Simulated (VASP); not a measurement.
ZrB: single point with revPBE+D4

ZrB:

```
Zr B
1.0
     3.14591    0.00000    0.00000
     0.00000    3.15612    0.00000
     0.00000    0.00000    2.68600
Zr B
1 1
Direct
  0.00000 0.50000 0.20579
  0.50000 0.00000 0.70570
```

- Program: VASP 6.6.1
- Task: single point
- Functional: revPBE
- Dispersion: D4
- Potentials or basis: VASP PAW PBE potentials, release 64 (Zr_sv, B)
- Cutoff: 500 eV
- k mesh: 8 × 8 × 9
- Occupations: fermi-dirac, width 0.05 eV
- Spin: no spin polarisation
- Dipole correction: no
- Further INCAR settings: ALGO = Normal; EDIFF = 1e-06; NBANDS = 14

* Pressure: 0.1 GPa
* Band gap on the k mesh: zero (an odd number of electrons rules out a gap without spin polarisation)
* Dispersion energy per atom: -0.485 eV

Stress tensor (GPa, compression positive):
```
 0.01  0.00  0.00
 0.00 -0.02  0.00
 0.00  0.00  0.26
```

Levels at points of the mesh, in eV from the Fermi level:
| k point | band 4 | band 5 | band 6 | band 7 | band 8 | band 9 | band 10 | band 11 | band 12 | band 13 |
| --- | --- | --- | --- | --- | --- | --- | --- | --- | --- | --- |
| (0.00, 0.00, 0.00) | -25.34 | -9.77 | -1.96 | -1.88 | 1.74 | 1.79 | 3.79 | 4.86 | 5.79 | 5.81 |
| (0.50, 0.00, 0.00) | -25.29 | -6.66 | -5.31 | -1.42 | -1.20 | 2.11 | 5.34 | 6.07 | 8.40 | 9.27 |
| (0.00, 0.50, 0.00) | -25.29 | -6.68 | -5.31 | -1.37 | -1.21 | 2.11 | 5.26 | 6.08 | 8.44 | 9.29 |
| (0.50, 0.50, 0.00) | -25.24 | -7.83 | -1.80 | -1.78 | -1.27 | 4.21 | 4.23 | 5.65 | 5.89 | 7.50 |

It took 20 s on 1 thread of Intel Xeon 8481C, with other jobs on the host, peak memory 0.17 GiB.

Caveat: the PAW data sets were made with another functional, which shifts forces and pressure a little; an odd number of electrons without spin polarisation forces a metal; a magnetic or distorted state may lie lower.
